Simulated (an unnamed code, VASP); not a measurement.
**Ga2BAs3 in VASP and in the unnamed code**

INCAR

```
SYSTEM = Ga2BAs3
PREC = Accurate ; ENCUT = 520
EDIFF = 1E-6 ; ISMEAR = 0
SIGMA = 0.1 ; LREAL = .FALSE.
LASPH = .TRUE. ; NELM = 80
ALGO = Normal ; ISIF = 2
LWAVE = .FALSE. ; LCHARG = .TRUE.
GGA = PE ; LELF = .TRUE.
LVHAR = .TRUE. ; NBANDS = 31
```

KPOINTS

```
regular mesh
0
G
  6 6 4
  0 0 0
```

POSCAR

```
Ga2BAs3
1.0
    4.7828748000      0.0000000000      0.0000000000
   -2.3914374000      4.1420910800      0.0000000000
    0.0000000000      0.0000000000      5.8920310500
Ga B As
2 1 3
Direct
    0.0000000000      0.0000000000      0.8416425700
    0.0000000000      0.0000000000      0.1583574300
    0.0000000000      0.0000000000      0.5000000000
    0.5000000000      0.0000000000      0.5000000000
    0.0000000000      0.5000000000      0.5000000000
    0.5000000000      0.5000000000      0.5000000000
```

Input for the unnamed code:

```yaml
crystal:
  lattice:
    - [4.7828748, 0.0, 0.0]
    - [-2.3914374, 4.14209108, 0.0]
    - [0.0, 0.0, 5.89203105]
  atoms:
    - { symbol: Ga, position: [0.0, 0.0, 0.84164257] }
    - { symbol: Ga, position: [0.0, 0.0, 0.15835743] }
    - { symbol: B, position: [0.0, 0.0, 0.5] }
    - { symbol: As, position: [0.5, 0.0, 0.5] }
    - { symbol: As, position: [0.0, 0.5, 0.5] }
    - { symbol: As, position: [0.5, 0.5, 0.5] }
basis:
  ecutwfc: 420
kpoints:
  mp_grid: { grid: [6, 6, 4] }
hamiltonian:
  xc: pbe
scf:
  occupations: { method: gaussian, width: 0.1 }
  lower_state_search: "off"
output:
  forces: true
  stress: true
  eigenvalues: true
```

Alike in both runs: task single point; functional PBE; k mesh 6 × 6 × 4; occupations gaussian, width 0.1 eV; no spin polarisation.

|  | VASP | unnamed code |
| --- | --- | --- |
| version | VASP 6.6.1 | unnamed code |
| potentials or method | VASP PAW PBE potentials, release 64 (Ga_d, B, As) | scalar-relativistic, plane waves, PAW |
| plane-wave cutoff (eV) | 520 | 420 |
| valence electrons in the cell | 44 | 74 |

```csv
,VASP,unnamed code,unnamed code less VASP
gap on the k mesh at the Fermi level (eV),none,none,-
rms of the force components (eV/Å),3.865,3.602,-0.2628
```

Atom by atom the forces differ by 0.263 eV/Å (rms over components). A gap of «none» marks a metal or a gap that the smearing closes. VASP's potentials hold 44 valence electrons a cell and the unnamed code's 74, so a difference there can come from the potentials and not from the codes.

Cost of the runs:

- unnamed code: 10 s of wall time on 1 thread of an Intel Xeon at 2.7 GHz, started by `dft run input.yaml --threads 1 --pin off --max-ram 2560MiB --backend cpu --events-out ev --progress --plain --runs-dir out`.

Each time is that of a single run on a host shared with other jobs, which can slow it. A time includes anything else that the run computed. The unnamed code was a development build.
